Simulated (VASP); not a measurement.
Wanted: the native input for a VASP 6.6.1 run.

```yaml
Task: single point
Functional: PBEsol
Potentials_or_basis: VASP PAW PBE potentials, release 64 (Ta_sv_GW, K_sv, O)
Cutoff: 700 eV
k_mesh: 5 × 5 × 5
Occupations: fermi-dirac, width 0.05 eV
Spin: non-collinear spin, zero start, spin-orbit coupling
Starting_moments: "[[0.0, 0.0, 0.0], [0.0, 0.0, 0.0], [0.0, 0.0, 0.0], [0.0, 0.0, 0.0], [0.0, 0.0, 0.0]] μB"
Dipole_correction: no
Further_INCAR_settings: ALGO = Normal; EDIFF = 1e-06; NBANDS = 55
```

The structure of KTaO3 lies in POSCAR:

```
KTaO3
1.0
    3.9883000000      0.0000000000      0.0000000000
    0.0000000000      3.9883000000      0.0000000000
    0.0000000000      0.0000000000      3.9883000000
Ta K O
1 1 3
Direct
    0.0000000000      0.0000000000      0.0000000000
    0.5000000000      0.5000000000      0.5000000000
    0.0000000000      0.0000000000      0.5000000000
    0.0000000000      0.5000000000      0.0000000000
    0.5000000000      0.0000000000      0.0000000000
```

These files were run (other wordings do the same):

INCAR

```
  PREC = Accurate
  ENCUT = 700
  EDIFF = 1E-6
  ISMEAR = -1
  SIGMA = 0.05
  LREAL = F
  LASPH = T
  NELM = 200
  ALGO = Normal
  ISIF = 2
  LWAVE = F
  LCHARG = F
  MAGMOM = 0 0 0 0 0 0 0 0 0 0 0 0 0 0 0
  LORBIT = 11
  LSORBIT = T
  GGA_COMPAT = F
  LORBMOM = T
  LMAXMIX = 4
  GGA = PS
  NBANDS = 55
```

KPOINTS

```
regular mesh
0
Gamma
  5 5 5
```

Potentials or basis: VASP PAW PBE potentials, release 64 (Ta_sv_GW, K_sv, O).

Command:

```sh
$ cat potpaw_PBE.64/Ta_sv_GW/POTCAR potpaw_PBE.64/K_sv/POTCAR potpaw_PBE.64/O/POTCAR > POTCAR
$ mpirun -np 1 vasp_ncl > vasp.out
```

Results of the run:

| Quantity | Value |
| --- | --- |
| Pressure | -0.2 GPa |
| Net moment | 0.00 μB per cell |
| Valence electrons inside the program's atomic spheres | Ta 11.66; K 7.60; O 5.06 |

Caveat: the PAW data sets were made with another functional, which shifts forces and pressure a little.

Run time: 3.5 min on 1 thread of AMD EPYC 7R13 Processor (Zen 3) (shared host), peak memory 0.4 GiB.
